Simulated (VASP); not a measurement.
# ZrNbTe3 (Pm-3m) in VASP: single point with PBE

Aim: the single point of ZrNbTe3 with PBE.

Everything below comes from runs of VASP 6.6.1. Logs are shortened: lines on timing, memory, paths and dates and some standing lists are left out, and cuts for length are marked.

## Step 1: The cell of the first run

The structure is cubic, space group Pm-3m (No. 221). Conventional cell: a = 5.371 Å, b = 5.371 Å, c = 5.371 Å, α = 90.00°, β = 90.00°, γ = 90.00°. Zr (site symmetry m-3m) has 12 Te at 3.80 Å and 8 Nb at 4.65 Å within 5.0 Å. Nb (site symmetry m-3m) has 6 Te at 2.69 Å within 3.5 Å. Te (site symmetry 4/mmm) has 2 Nb at 2.69 Å within 3.5 Å.

The cell was generated, and may not be a known phase.

## Step 2: Single point, PBE

Input file INCAR:

```
ALGO = Normal ; EDIFF = 1E-6
ENCUT = 500 ; GGA = PE
GGA_COMPAT = F ; ISIF = 2
ISMEAR = 0 ; LASPH = T
LCHARG = T ; LELF = T
LREAL = F ; LVHAR = T
LWAVE = F ; NBANDS = 30
NELM = 120 ; PREC = Accurate
SIGMA = 0.2
```

Input file KPOINTS:

```
k-points
0
Gamma
  3 3 3
```

Input file POSCAR:

```
ZrNbTe3
1.0
    5.3708112440      0.0000000000      0.0000000000
    0.0000000000      5.3708112440      0.0000000000
    0.0000000000      0.0000000000      5.3708112440
Zr Nb Te
1 1 3
Direct
    0.5000000000      0.5000000000      0.5000000000
    0.0000000000      0.0000000000      0.0000000000
    0.5000000000      0.0000000000      0.0000000000
    0.0000000000      0.5000000000      0.0000000000
    0.0000000000      0.0000000000      0.5000000000
```

Potentials or basis: VASP PAW PBE potentials, release 64 (Zr_sv, Nb_sv, Te).

Launch:

```console
$ cat potpaw_PBE.64/Zr_sv/POTCAR potpaw_PBE.64/Nb_sv/POTCAR potpaw_PBE.64/Te/POTCAR > POTCAR
$ mpirun -np 1 vasp_std > vasp.out
```

OUTCAR:

```text
EDIFF = 1E-6
   ENCUT = 500
   GGA = PE
   ISIF = 2
   ISMEAR = 0
   LASPH = T
   LREAL = F
   NELM = 120
   PREC = Accurate

 ion  position               nearest neighbor table
   1  0.500  0.500  0.500-
   2  0.000  0.000  0.000-   3 2.69   4 2.69   5 2.69   5 2.69   4 2.69   3 2.69
   3  0.500  0.000  0.000-   2 2.69   2 2.69
   4  0.000  0.500  0.000-   2 2.69   2 2.69
   5  0.000  0.000  0.500-   2 2.69   2 2.69

  LATTYP: Found a simple cubic cell.
 ALAT       =     5.3708112440

  Lattice vectors:

 A1 = (   5.3708112440,   0.0000000000,   0.0000000000)
 A2 = (   0.0000000000,   5.3708112440,   0.0000000000)
 A3 = (   0.0000000000,   0.0000000000,   5.3708112440)

Analysis of symmetry for initial positions (statically):
=====================================================================
 Subroutine PRICEL returns:
 Original cell was already a primitive cell.

 Routine SETGRP: Setting up the symmetry group for a
 simple cubic supercell.

 Subroutine GETGRP returns: Found 48 space group operations
 (whereof 48 operations were pure point group operations)
 out of a pool of 48 trial point group operations.

The static configuration has the point symmetry O_h .

Analysis of symmetry for dynamics (positions and initial velocities):
=====================================================================
 Subroutine PRICEL returns:
 Original cell was already a primitive cell.

 Routine SETGRP: Setting up the symmetry group for a
 simple cubic supercell.

 Subroutine GETGRP returns: Found 48 space group operations
 (whereof 48 operations were pure point group operations)
 out of a pool of 48 trial point group operations.

The dynamic configuration has the point symmetry O_h .

 Subroutine INISYM returns: Found 48 space group operations
 (whereof 48 operations are pure point group operations),
 and found     1 'primitive' translations

----------------------------------------------------------------------------------------

                                     Primitive cell

  volume of cell :     154.9243

  direct lattice vectors                    reciprocal lattice vectors
     5.370811244  0.000000000  0.000000000     0.186191611  0.000000000  0.000000000
     0.000000000  5.370811244  0.000000000     0.000000000  0.186191611  0.000000000
     0.000000000  0.000000000  5.370811244     0.000000000  0.000000000  0.186191611

  length of vectors
     5.370811244  5.370811244  5.370811244     0.186191611  0.186191611  0.186191611

  position of ions in fractional coordinates (direct lattice)
     0.500000000  0.500000000  0.500000000
     0.000000000  0.000000000  0.000000000
     0.500000000  0.000000000  0.000000000
     0.000000000  0.500000000  0.000000000
     0.000000000  0.000000000  0.500000000

  ion indices of the primitive-cell ions
   primitive index   ion index
                 1           1
                 2           2
                 3           3
                 4           4
                 5           5

----------------------------------------------------------------------------------------

 KPOINTS: k-points

Automatic generation of k-mesh.
 Grid dimensions read from file:
 generate k-points for:    3    3    3

 Generating k-lattice:

  Cartesian coordinates                     Fractional coordinates (reciprocal lattice)
     0.062063870  0.000000000  0.000000000     0.333333333  0.000000000  0.000000000
     0.000000000  0.062063870  0.000000000     0.000000000  0.333333333  0.000000000
     0.000000000  0.000000000  0.062063870     0.000000000  0.000000000  0.333333333

  Length of vectors
     0.062063870  0.062063870  0.062063870

  Shift w.r.t. Gamma in fractional coordinates (k-lattice)
     0.000000000  0.000000000  0.000000000

 Subroutine IBZKPT returns following result:
 ===========================================

 Found      4 irreducible k-points:

 Following reciprocal coordinates:
            Coordinates               Weight
  0.000000  0.000000  0.000000      1.000000
  0.333333  0.000000  0.000000      6.000000
  0.333333  0.333333  0.000000     12.000000
  0.333333  0.333333  0.333333      8.000000
   k-points           NKPTS =      4   k-points in BZ     NKDIM =      4   number of bands    NBANDS=     30
   number of dos      NEDOS =    301   number of ions     NIONS =      5
   total plane-waves  NPLWV =  64000
   dimension x,y,z NGX =    40 NGY =   40 NGZ =   40
   dimension x,y,z NGXF=    80 NGYF=   80 NGZF=   80
   ions per type =               1   1   3
   NGX,Y,Z   is equivalent  to a cutoff of  12.38, 12.38, 12.38 a.u.
   NGXF,Y,Z  is equivalent  to a cutoff of  24.76, 24.76, 24.76 a.u.
 SYSTEM =  unknown system
   PREC   = accura    normal or accurate (medium, high low for compatibility)
   ISTART =      0    job   : 0-new  1-cont  2-samecut
   ICHARG =      2    charge: 1-file 2-atom 10-const
   ISPIN  =      1    spin polarized calculation?
   LNONCOLLINEAR =      F non collinear calculations
   LSORBIT =      F    spin-orbit coupling
   LASPH  =      T    aspherical Exc in radial PAW
   ENCUT  =  500.0 eV  36.75 Ry    6.06 a.u.   9.79  9.79  9.79*2*pi/ulx,y,z
   NELM   =    120;   NELMIN=  2; NELMDL= -5     # of ELM steps
   EDIFF  = 0.1E-05   stopping-criterion for ELM
   LREAL  =      F    real-space projection
   EDIFFG = 0.1E-04   stopping-criterion for IOM
   NSW    =      0    number of steps for IOM
   IBRION =     -1    ionic relax: 0-MD 1-quasi-New 2-CG
   NFREE  =      0    steps in history (QN), initial steepest desc. (CG)
   ISIF   =      2    stress and relaxation
   ISYM   =      2    0-nonsym 1-usesym 2-fastsym
   POTIM  = 0.5000    time-step for ionic-motion
   TEBEG  =    0.0;   TEEND  =   0.0 temperature during run
   PSTRESS=    0.0 pullay stress
   NELECT =      43.0000    total number of electrons
   NUPDOWN=      -1.0000    fix difference up-down
   EMIN   =  10.00;   EMAX   =-10.00  energy-range for DOS
   EFERMI =   0.00;   METHOD = LEGACY
   ISMEAR =     0;   SIGMA  =   0.20  broadening in eV -4-tet -1-fermi 0-gaus
   EFERMI_NEDOS =   21; number of points for ismear=-14 and -15
   IALGO  =     38    algorithm
   IMIX   =      4    mixing-type and parameters
     AMIX     =   0.40;   BMIX     =  1.00
     AMIX_MAG =   1.60;   BMIX_MAG =  1.00
  volume/ion in A,a.u.               =      30.98       209.10
  Fermi-wavevector in a.u.,A,eV,Ry     =   1.067885  2.018010 15.515785  1.140378
  Thomas-Fermi vector in A             =   2.203515
   LORBIT       =      0    0 simple, 1 ext, 2 COOP (PROOUT), +10 PAW based schemes
   GGA     = PE    functional components
   LHFCALC =     F    Hartree Fock is set to
   AEXX    =    0.0000 exact exchange contribution
   IVDW    =     0    specifies the selected vdW correction
   LEPSILON=     F    determine dielectric tensor
   LRPA    =     F    only Hartree local field effects (RPA)
 non-spin polarized calculation
 Gauss-broadening in eV      SIGMA  =   0.20
  energy-cutoff  :      500.00
  volume of cell :      154.92
 maximum number of plane-waves:      3944
 NGX is ok and might be reduce to    40
   NGX = 19   NGY = 19   NGZ = 19

 number of electron      43.0000001 magnetization

 Free energy of the ion-electron system (eV)
  ---------------------------------------------------
  ext. energy  EPLUGINS =         0.00000000
  ---------------------------------------------------
  free energy    TOTEN  =       -25.66203340 eV

  energy without entropy =      -25.46392535  energy(sigma->0) =      -25.56297938

 E-fermi :   6.7547     XC(G=0):  -9.5485

 val. band max:        6.5824573527   @ k =   0.3333   0.3333   0.0000
 cond. band min:       6.8383512383   @ k =   0.3333   0.0000   0.0000
 fundamental gap:      0.2558938857
 Fermi energy:         6.7546724518

 k-point     1 :       0.0000    0.0000    0.0000
  band No.  band energies     occupation
      1     -48.9938      2.00000
      2     -44.0472      2.00000
      3     -25.1297      2.00000
      4     -25.1297      2.00000
      5     -25.1297      2.00000
      6     -21.9764      2.00000
[... 22 lines left out ...]
     29       7.0748      0.02359
     30       7.7863      0.00000

 k-point     2 :       0.3333    0.0000    0.0000
  band No.  band energies     occupation
      1     -48.9941      2.00000
      2     -44.0472      2.00000
      3     -25.1293      2.00000
      4     -25.1293      2.00000
      5     -25.1273      2.00000
      6     -21.9772      2.00000
[... 22 lines left out ...]
     29       7.8735      0.00000
     30       7.9061      0.00000

 k-point     3 :       0.3333    0.3333    0.0000
  band No.  band energies     occupation
      1     -48.9944      2.00000
      2     -44.0472      2.00000
      3     -25.1289      2.00000
      4     -25.1269      2.00000
      5     -25.1269      2.00000
      6     -21.9771      2.00000
[... 22 lines left out ...]
     29       8.1881      0.00000
     30       9.4264      0.00000

 k-point     4 :       0.3333    0.3333    0.3333
  band No.  band energies     occupation
      1     -48.9947      2.00000
      2     -44.0472      2.00000
      3     -25.1265      2.00000
      4     -25.1265      2.00000
      5     -25.1265      2.00000
      6     -21.9770      2.00000
[... 22 lines left out ...]
     29       8.0531      0.00000
     30      10.8952      0.00000

------------------------ aborting loop because EDIFF is reached ----------------------------------------

  FORCE on cell =-STRESS in cart. coord.  units (eV):
  Direction    XX          YY          ZZ          XY          YZ          ZX
  --------------------------------------------------------------------------------------
  -------------------------------------------------------------------------------------
  Total       -0.1752264     -0.1752264     -0.1752264      0.0000000     -0.0000000      0.0000000
  in kB       -1.8121350     -1.8121350     -1.8121350      0.0000000     -0.0000000      0.0000000
  external PRESSURE =      -1.8121350 kB  Pullay stress =       0.0000000 kB

 VOLUME and BASIS-vectors are now :
 -----------------------------------------------------------------------------
  energy-cutoff  :      500.00
  volume of cell :      154.92
      direct lattice vectors                 reciprocal lattice vectors
     5.370811244  0.000000000  0.000000000     0.186191611  0.000000000  0.000000000
     0.000000000  5.370811244  0.000000000     0.000000000  0.186191611  0.000000000
     0.000000000  0.000000000  5.370811244     0.000000000  0.000000000  0.186191611

 POSITION                                       TOTAL-FORCE (eV/Angst)
 -----------------------------------------------------------------------------------
      2.68541      2.68541      2.68541         0.000000      0.000000      0.000000
      0.00000      0.00000      0.00000         0.000000      0.000000      0.000000
      2.68541      0.00000      0.00000         0.000000      0.000000      0.000000
      0.00000      2.68541      0.00000         0.000000      0.000000      0.000000
      0.00000      0.00000      2.68541         0.000000      0.000000      0.000000
 -----------------------------------------------------------------------------------
    total drift:                                0.000000      0.000000     -0.000000

  FREE ENERGIE OF THE ION-ELECTRON SYSTEM (eV)
  ---------------------------------------------------
  free  energy   TOTEN  =       -25.6620333989 eV

  energy  without entropy=      -25.4639253530  energy(sigma->0) =      -25.56297938
```

Wall time 20 s (1 thread of Intel Xeon 8481C, shared host); peak memory 0.24 GiB.

What came out:

| Item | Value |
| --- | --- |
| Free energy | -25.6620 eV |
| Pressure | -0.2 GPa |
| Band gap on the k mesh | zero (an odd number of electrons rules out a gap without spin polarisation) |

Levels at points of the mesh, in eV from the Fermi level:
```
           k point  band 17  band 18  band 19  band 20  band 21  band 22  band 23  band 24  band 25  band 26
(0.00, 0.00, 0.00)    -1.42    -1.25    -1.25    -1.25    -0.43    -0.43    -0.43    -0.43    -0.37    -0.37
```

Caveat: the k points lie up to 0.39 Å⁻¹ apart, too coarse for converged energies and pressures of a metal; spin-orbit coupling is left out, which moves the levels of the heavy elements; an odd number of electrons without spin polarisation forces a metal; a magnetic or distorted state may lie lower.

The gap in the log of VASP goes by the Fermi energy; the results here count the filled bands.